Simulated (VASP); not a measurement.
# TaSi6O16 (a cell with a defect) in VASP: notebook

Runs on TaSi6O16 (a cell with a defect). Level: PBE. Tasks: single point.

Program: VASP 6.6.1. These are calculated values, not measurements. Logs are shortened: lines on timing, memory, paths and dates and some standing lists are left out, and cuts for length are marked.

## 1. The cell of the first run

The cell holds a defect, 23 atoms: a = 8.726 Å, b = 8.726 Å, c = 7.186 Å, α = 65.69°, β = 65.69°, γ = 48.63°.

## 2. Single point, PBE

INCAR reads:

```
  PREC = Accurate
  ENCUT = 520
  EDIFF = 1E-6
  ISMEAR = -1
  SIGMA = 0.01
  LREAL = False
  LASPH = True
  NELM = 120
  ALGO = Normal
  ISIF = 2
  LWAVE = False
  LCHARG = False
  GGA = PE
  NELECT = 134.0
  NBANDS = 82
  GGA_COMPAT = False
```

KPOINTS reads:

```
Automatic mesh
0
Gamma
  1 1 1
```

POSCAR reads:

```
TaSi6O16
1.0
    0.0000000000      5.0813926900      7.0944098900
    5.0813926900      0.0000000000      7.0944098900
    5.0813926900      5.0813926900      0.0000000000
Si Ta O
6 1 16
Direct
    0.2446360070      0.2865510908      0.4418746039
    0.7040200568      0.7420094451      0.9240247538
    0.5729030726      0.1558199756      0.6444633814
    0.4320166285      0.8587277945      0.3507679825
    0.9491158976      0.2588260078      0.9061925927
    0.0018743756      0.0222213565      0.3459096096
    0.0230453998      0.7730513986      0.0790181548
    0.1169276766      0.2487980202      0.6837333328
    0.4941700461      0.8295418829      0.1063428814
    0.4585270714      0.2556281689      0.8374695976
    0.9956439001      0.8564548937      0.3090094507
    0.4322861939      0.2737436349      0.4630701145
    0.8805112268      0.7321741378      0.9705250095
    0.2020585014      0.8937139617      0.4472589596
    0.8922608313      0.1036852882      0.9382343828
    0.0326150934      0.1718013447      0.1230721460
    0.6114949462      0.6770320972      0.4691452119
    0.3511904547      0.0982139425      0.3325972807
    0.7817199193      0.5146277887      0.9065359435
    0.2684526763      0.6895630157      0.9259322827
    0.7840186388      0.1533990045      0.5040018704
    0.1012080000      0.5061682394      0.2935018999
    0.6530799832      0.9060285503      0.7012186156
```

Potentials or basis: VASP PAW PBE potentials, release 64 (Si, Ta_pv, O).

Started as:

```sh
$ cat potpaw_PBE.64/Si/POTCAR potpaw_PBE.64/Ta_pv/POTCAR potpaw_PBE.64/O/POTCAR > POTCAR
$ mpirun -np 1 vasp_gam > vasp.out
```

OUTCAR:

```text
PREC = Accurate
   ENCUT = 520
   EDIFF = 1E-6
   ISMEAR = -1
   LREAL = False
   LASPH = True
   NELM = 120
   ISIF = 2
   GGA = PE
   NELECT = 134.0

 ion  position               nearest neighbor table
   1  0.245  0.287  0.442-  22 1.62  18 1.62  12 1.63   8 1.67   3 3.06
   2  0.704  0.742  0.924-   9 1.63  23 1.63  13 1.65  19 1.66   3 2.97   4 3.08
   3  0.573  0.156  0.644-  10 1.54  12 1.68  21 1.69  23 1.70   2 2.97   1 3.06   6 3.11
   4  0.432  0.859  0.351-  17 1.55  18 1.67  14 1.68   9 1.69   6 3.02   2 3.08
   5  0.949  0.259  0.906-  15 1.63   8 1.65  16 1.66  19 1.68   6 3.00
   6  0.002  0.022  0.346-  11 1.61  14 1.62  21 1.62  16 1.65   5 3.00   4 3.02   3 3.11   7 3.32

   7  0.023  0.773  0.079-  20 1.73  11 1.94  13 1.97  22 2.02  15 2.20   6 3.32
   8  0.117  0.249  0.684-   5 1.65   1 1.67
   9  0.494  0.830  0.106-   2 1.63   4 1.69
  10  0.459  0.256  0.837-   3 1.54
  11  0.996  0.856  0.309-   6 1.61   7 1.94
  12  0.432  0.274  0.463-   1 1.63   3 1.68
  13  0.881  0.732  0.971-   2 1.65   7 1.97
  14  0.202  0.894  0.447-   6 1.62   4 1.68
  15  0.892  0.104  0.938-   5 1.63   7 2.20
  16  0.033  0.172  0.123-   6 1.65   5 1.66
  17  0.611  0.677  0.469-   4 1.55
  18  0.351  0.098  0.333-   1 1.62   4 1.67
  19  0.782  0.515  0.907-   2 1.66   5 1.68
  20  0.268  0.690  0.926-   7 1.73
  21  0.784  0.153  0.504-   6 1.62   3 1.69
  22  0.101  0.506  0.294-   1 1.62   7 2.02
  23  0.653  0.906  0.701-   2 1.63   3 1.70

  LATTYP: Found a body centered tetragonal cell.
 ALAT       =     7.1861744579
 C/A-ratio  =     1.9744608015

  Lattice vectors:

 A1 = (  -5.0813926900,   0.0000000000,   7.0944098900)
 A2 = (   5.0813926900,   0.0000000000,   7.0944098900)
 A3 = (   0.0000000000,   5.0813926900,  -7.0944098900)

Analysis of symmetry for initial positions (statically):
=====================================================================
 Subroutine PRICEL returns:
 Original cell was already a primitive cell.

 Routine SETGRP: Setting up the symmetry group for a
 body centered tetragonal supercell.

 Subroutine GETGRP returns: Found  1 space group operations
 (whereof  1 operations were pure point group operations)
 out of a pool of 16 trial point group operations.

The static configuration has the point symmetry C_1 .

Analysis of symmetry for dynamics (positions and initial velocities):
=====================================================================
 Subroutine PRICEL returns:
 Original cell was already a primitive cell.

 Routine SETGRP: Setting up the symmetry group for a
 body centered tetragonal supercell.

 Subroutine GETGRP returns: Found  1 space group operations
 (whereof  1 operations were pure point group operations)
 out of a pool of 16 trial point group operations.

The dynamic configuration has the point symmetry C_1 .

 Subroutine INISYM returns: Found  1 space group operations
 (whereof  1 operations are pure point group operations),
 and found     1 'primitive' translations

----------------------------------------------------------------------------------------

                                     Primitive cell

  volume of cell :     366.3632

  direct lattice vectors                    reciprocal lattice vectors
     0.000000000  5.081392690  7.094409890    -0.098398221  0.098398221  0.070478025
     5.081392690  0.000000000  7.094409890     0.098398221 -0.098398221  0.070478025
     5.081392690  5.081392690  0.000000000     0.098398221  0.098398221 -0.070478025

  length of vectors
     8.726465685  8.726465685  7.186174458     0.155985806  0.155985806  0.155985806

  position of ions in fractional coordinates (direct lattice)
     0.244636007  0.286551091  0.441874604
     0.704020057  0.742009445  0.924024754
     0.572903073  0.155819976  0.644463381
     0.432016629  0.858727794  0.350767983
     0.949115898  0.258826008  0.906192593
     0.001874376  0.022221356  0.345909610
[... 15 lines left out ...]
     0.101208000  0.506168239  0.293501900
     0.653079983  0.906028550  0.701218616

  ion indices of the primitive-cell ions
   primitive index   ion index
                 1           1
                 2           2
                 3           3
                 4           4
                 5           5
                 6           6
[... 15 lines left out ...]
                22          22
                23          23

----------------------------------------------------------------------------------------

 KPOINTS: Automatic mesh

Automatic generation of k-mesh.
 Grid dimensions read from file:
 generate k-points for:    1    1    1

 Generating k-lattice:

  Cartesian coordinates                     Fractional coordinates (reciprocal lattice)
    -0.098398221  0.098398221  0.070478025     1.000000000  0.000000000  0.000000000
     0.098398221 -0.098398221  0.070478025     0.000000000  1.000000000  0.000000000
     0.098398221  0.098398221 -0.070478025    -0.000000000 -0.000000000  1.000000000

  Length of vectors
     0.155985806  0.155985806  0.155985806

  Shift w.r.t. Gamma in fractional coordinates (k-lattice)
     0.000000000  0.000000000  0.000000000

 Subroutine IBZKPT returns following result:
 ===========================================

 Found      1 irreducible k-points:

 Following reciprocal coordinates:
            Coordinates               Weight
  0.000000  0.000000  0.000000      1.000000
   k-points           NKPTS =      1   k-points in BZ     NKDIM =      1   number of bands    NBANDS=     82
   number of dos      NEDOS =    301   number of ions     NIONS =     23
   total plane-waves  NPLWV = 264600
   dimension x,y,z NGX =    70 NGY =   70 NGZ =   54
   dimension x,y,z NGXF=   140 NGYF=  140 NGZF=  108
   ions per type =               6   1  16
   NGX,Y,Z   is equivalent  to a cutoff of  13.34, 13.34, 12.49 a.u.
   NGXF,Y,Z  is equivalent  to a cutoff of  26.67, 26.67, 24.98 a.u.
 SYSTEM =  unknown system
   PREC   = accura    normal or accurate (medium, high low for compatibility)
   ISTART =      0    job   : 0-new  1-cont  2-samecut
   ICHARG =      2    charge: 1-file 2-atom 10-const
   ISPIN  =      1    spin polarized calculation?
   LNONCOLLINEAR =      F non collinear calculations
   LSORBIT =      F    spin-orbit coupling
   LASPH  =      T    aspherical Exc in radial PAW
   ENCUT  =  520.0 eV  38.22 Ry    6.18 a.u.  16.23 16.23 13.36*2*pi/ulx,y,z
   NELM   =    120;   NELMIN=  2; NELMDL= -5     # of ELM steps
   EDIFF  = 0.1E-05   stopping-criterion for ELM
   LREAL  =      F    real-space projection
   EDIFFG = 0.1E-04   stopping-criterion for IOM
   NSW    =      0    number of steps for IOM
   IBRION =     -1    ionic relax: 0-MD 1-quasi-New 2-CG
   NFREE  =      0    steps in history (QN), initial steepest desc. (CG)
   ISIF   =      2    stress and relaxation
   ISYM   =      2    0-nonsym 1-usesym 2-fastsym
   POTIM  = 0.5000    time-step for ionic-motion
   TEBEG  =    0.0;   TEEND  =   0.0 temperature during run
   PSTRESS=    0.0 pullay stress
   NELECT =     134.0000    total number of electrons
   NUPDOWN=      -1.0000    fix difference up-down
   EMIN   =  10.00;   EMAX   =-10.00  energy-range for DOS
   EFERMI =   0.00;   METHOD = LEGACY
   ISMEAR =    -1;   SIGMA  =   0.01  broadening in eV -4-tet -1-fermi 0-gaus
   EFERMI_NEDOS =   21; number of points for ismear=-14 and -15
   IALGO  =     38    algorithm
   IMIX   =      4    mixing-type and parameters
     AMIX     =   0.40;   BMIX     =  1.00
     AMIX_MAG =   1.60;   BMIX_MAG =  1.00
  volume/ion in A,a.u.               =      15.93       107.49
  Fermi-wavevector in a.u.,A,eV,Ry     =   1.170772  2.212439 18.649617  1.370708
  Thomas-Fermi vector in A             =   2.307226
   LORBIT       =      0    0 simple, 1 ext, 2 COOP (PROOUT), +10 PAW based schemes
   GGA     = PE    functional components
   LHFCALC =     F    Hartree Fock is set to
   AEXX    =    0.0000 exact exchange contribution
   IVDW    =     0    specifies the selected vdW correction
   LEPSILON=     F    determine dielectric tensor
   LRPA    =     F    only Hartree local field effects (RPA)
 non-spin polarized calculation
  energy-cutoff  :      520.00
  volume of cell :      366.36
 maximum number of plane-waves:      4932
 NGX is ok and might be reduce to    70
   NGX = 33   NGY = 33   NGZ = 27

 number of electron     134.0000001 magnetization

 Free energy of the ion-electron system (eV)
  ---------------------------------------------------
  ext. energy  EPLUGINS =         0.00000000
  ---------------------------------------------------
  free energy    TOTEN  =      -176.83093791 eV

  energy without entropy =     -176.83093791  energy(sigma->0) =     -176.83093791

 E-fermi :   0.9584     XC(G=0):  -8.3379

 val. band max:        0.7155342747   @ k =   0.0000   0.0000   0.0000
 cond. band min:       3.8022961719   @ k =   0.0000   0.0000   0.0000
 fundamental gap:      3.0867618972
 Fermi energy:         0.9583692515

 k-point     1 :       0.0000    0.0000    0.0000
  band No.  band energies     occupation
      1     -34.5398      2.00000
      2     -34.3846      2.00000
      3     -34.2808      2.00000
      4     -20.0190      2.00000
      5     -19.3241      2.00000
      6     -19.2151      2.00000
[... 71 lines left out ...]
     78       8.2469      0.00000
     79       8.2685      0.00000
 [bands above 79 left out]

------------------------ aborting loop because EDIFF is reached ----------------------------------------

  FORCE on cell =-STRESS in cart. coord.  units (eV):
  Direction    XX          YY          ZZ          XY          YZ          ZX
  --------------------------------------------------------------------------------------
  -------------------------------------------------------------------------------------
  Total       16.3624092     17.8317659      9.6861344      2.2441715      6.1522297     -2.4699393
  in kB       71.5559977     77.9817805     42.3593497      9.8141984     26.9048969    -10.8015250
  external PRESSURE =      63.9657093 kB  Pullay stress =       0.0000000 kB

 VOLUME and BASIS-vectors are now :
 -----------------------------------------------------------------------------
  energy-cutoff  :      520.00
  volume of cell :      366.36
      direct lattice vectors                 reciprocal lattice vectors
     0.000000000  5.081392690  7.094409890    -0.098398221  0.098398221  0.070478025
     5.081392690  0.000000000  7.094409890     0.098398221 -0.098398221  0.070478025
     5.081392690  5.081392690  0.000000000     0.098398221  0.098398221 -0.070478025

 POSITION                                       TOTAL-FORCE (eV/Angst)
 -----------------------------------------------------------------------------------
      3.70142      3.48843      3.76846         0.008349     -0.011571     -0.020755
      8.46577      8.27273     10.25873        -0.041667      0.011289     -0.043167
      4.06655      6.18592      5.16986        -0.138623     -0.049441      0.040005
      6.14592      3.97764      9.15707         0.026629     -0.122572      0.007656
      5.91992      9.42755      8.56964         0.012241     -0.034559      0.059976
      1.87062      1.76723      0.17095         0.025430      0.017606      0.006436
[... 15 lines left out ...]
      4.06344      2.00568      4.30898         0.002546      0.009336     -0.012706
      8.16705      6.88172     11.06095         0.004043     -0.033050      0.034456
 -----------------------------------------------------------------------------------
    total drift:                               -0.000418      0.000597     -0.001713

  FREE ENERGIE OF THE ION-ELECTRON SYSTEM (eV)
  ---------------------------------------------------
  free  energy   TOTEN  =      -176.8309379094 eV

  energy  without entropy=     -176.8309379094  energy(sigma->0) =     -176.83093791
```

Wall time 46 s (1 thread of AMD EPYC 9R45 (Zen 5), shared host); peak memory 0.53 GiB.

What came out:

```yaml
Free_energy: -176.8309 eV
Largest_force: 0.498 eV/Å
```

Forces in eV/Å, atoms in the order of the input:
```
Si   0.008 -0.012 -0.021
Si  -0.042  0.011 -0.043
Si  -0.139 -0.049  0.040
Si   0.027 -0.123  0.008
Si   0.012 -0.035  0.060
Si   0.025  0.018  0.006
Ta   0.288 -0.173 -0.321
O   -0.010 -0.007  0.013
O    0.035  0.007 -0.012
O    0.155  0.044 -0.015
O    0.060  0.044  0.012
O    0.003  0.035  0.012
O   -0.031 -0.052 -0.016
O   -0.002  0.016  0.023
O   -0.021 -0.014 -0.045
O    0.009  0.015 -0.003
O   -0.036  0.148  0.000
O   -0.021  0.013 -0.031
O    0.004  0.006  0.010
O   -0.345  0.139  0.331
O    0.013 -0.007 -0.029
O    0.003  0.009 -0.013
O    0.004 -0.033  0.034
```

Levels at points of the mesh, in eV from the Fermi level:
| k point | band 64 | band 65 | band 66 | band 67 | band 68 | band 69 | band 70 | band 71 |
| --- | --- | --- | --- | --- | --- | --- | --- | --- |
| (0.00, 0.00, 0.00) | -0.53 | -0.36 | -0.30 | -0.24 | 2.84 | 3.33 | 3.83 | 4.72 |

Caveat: the k points lie up to 0.98 Å⁻¹ apart; the cell carries a net charge on a neutralising background, which shifts energy and pressure; the cell is charged against a uniform background, so pressure and absolute levels hang on convention; spin-orbit coupling is left out, which moves the levels of the heavy elements.

(Continued in part 2 of 3.)
